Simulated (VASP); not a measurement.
Set up this calculation in VASP 6.6.1, as the native input.

```
Task                   : relaxation of volume and atoms at fixed shape
Functional             : PBEsol
Potentials or basis    : VASP PAW PBE potentials, release 64 (Ca_sv)
Cutoff                 : 500 eV
k mesh                 : 8 × 8 × 8
Occupations            : methfessel-paxton, width 0.02 eV
Spin                   : no spin polarisation
Dipole correction      : no
Further INCAR settings : ALGO = Normal; EDIFF = 1e-07; IBRION = 2; EDIFFG = -0.03; NSW = 80; ISIF = 8
```

The structure of Ca lies in POSCAR:

```
Ca
1.0
    0.0000000000      2.7942000000      2.7942000000
    2.7942000000      0.0000000000      2.7942000000
    2.7942000000      2.7942000000      0.0000000000
Ca
1
Direct
    0.0000000000      0.0000000000      0.0000000000
```

The input as run:

INCAR

```
SYSTEM = Ca
PREC     = Accurate       ! precision mode
ENCUT    = 500            ! plane-wave cutoff, eV
EDIFF    = 1E-7           ! SCF threshold, eV
ISMEAR   = 1              ! smearing method
SIGMA    = 0.02           ! smearing width, eV
LREAL    = .False.        ! projectors in reciprocal space
LASPH    = .True.         ! aspherical terms in the spheres
NELM     = 120            ! most SCF steps
ALGO     = Normal         ! electronic algorithm
ISIF     = 8              ! what is computed and relaxed
LWAVE    = .False.        ! write WAVECAR
LCHARG   = .False.        ! write CHGCAR
GGA      = PS             ! functional
IBRION   = 2              ! ionic algorithm
NSW      = 80             ! ionic steps
EDIFFG   = -0.03          ! ionic threshold
GGA_COMPAT= .False.      
NELMIN   = 4
```

KPOINTS

```
Automatic mesh
0
Gamma
  8 8 8
  0 0 0
```

Potentials or basis: VASP PAW PBE potentials, release 64 (Ca_sv).

Run with:

```sh
$ cat potpaw_PBE.64/Ca_sv/POTCAR > POTCAR
$ mpirun -np 1 vasp_std > vasp.out
```

It gave:

The relaxed volume is 40.58 Å³/atom. The relaxed cell is a = 3.857 Å, b = 3.857 Å, c = 3.857 Å, α = 60.00°, β = 60.00°, γ = 60.00°. The space group after relaxing (to 0.1 Å) is Fm-3m (No. 225) and the energy gained by relaxing is 12.5 meV/atom. The ionic steps are 3 and the pressure after relaxing is 0.0 GPa. The band gap on the k mesh is zero (bands 5 and 6 overlap by 0.30 eV).

Caveat: the PAW data sets were made with another functional, which shifts forces and pressure a little.

It took 37 s on 1 thread of Intel Xeon 8481C, with other jobs on the host, peak memory 0.18 GiB.
